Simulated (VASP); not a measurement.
Write the native input for VASP 6.6.1 that does the following.

| Property | Result |
| --- | --- |
| Task | single point |
| Functional | PBE |
| Potentials or basis | VASP PAW PBE potentials, release 64 (Sb) |
| Cutoff | 500 eV |
| k mesh | 14 × 14 × 14 |
| Occupations | fermi-dirac, width 0.08 eV |
| Spin | no spin polarisation |
| Dipole correction | no |
| Further INCAR settings | ALGO = Normal; EDIFF = 1e-06; NBANDS = 8 |

The structure of Sb lies in POSCAR:

```
Sb
1.0
    0.0000000000      2.3949017221      2.3949017221
    2.3949017221      0.0000000000      2.3949017221
    2.3949017221      2.3949017221      0.0000000000
Sb
1
Direct
    0.0000000000      0.0000000000      0.0000000000
```

This isn't the form of Sb at room conditions, which is rhombohedral.

The input as run:

INCAR

```
SYSTEM = Sb
ALGO = Normal
EDIFF = 1E-6
ENCUT = 500
GGA = PE
GGA_COMPAT = .False.
ISIF = 2
ISMEAR = -1
LASPH = .True.
LCHARG = .False.
LREAL = .False.
LWAVE = .False.
NBANDS = 8
NELM = 120
PREC = Accurate
SIGMA = 0.08
```

KPOINTS

```
k-points
0
Gamma
  14 14 14
  0 0 0
```

Potentials or basis: VASP PAW PBE potentials, release 64 (Sb).

The run is started by

```bash
$ cat potpaw_PBE.64/Sb/POTCAR > POTCAR
$ mpirun -np 1 vasp_std > vasp.out
```

It gave:

```
Pressure               : -0.1 GPa
Band gap on the k mesh : zero (an odd number of electrons rules out a gap without spin polarisation)
```

Caveat: spin-orbit coupling is left out, which moves the levels of the heavy elements; an odd number of electrons without spin polarisation forces a metal; a magnetic or distorted state may lie lower.

Run time: 12 s on 1 thread of Intel Xeon 8481C, with other jobs on the host, peak memory 0.17 GiB.
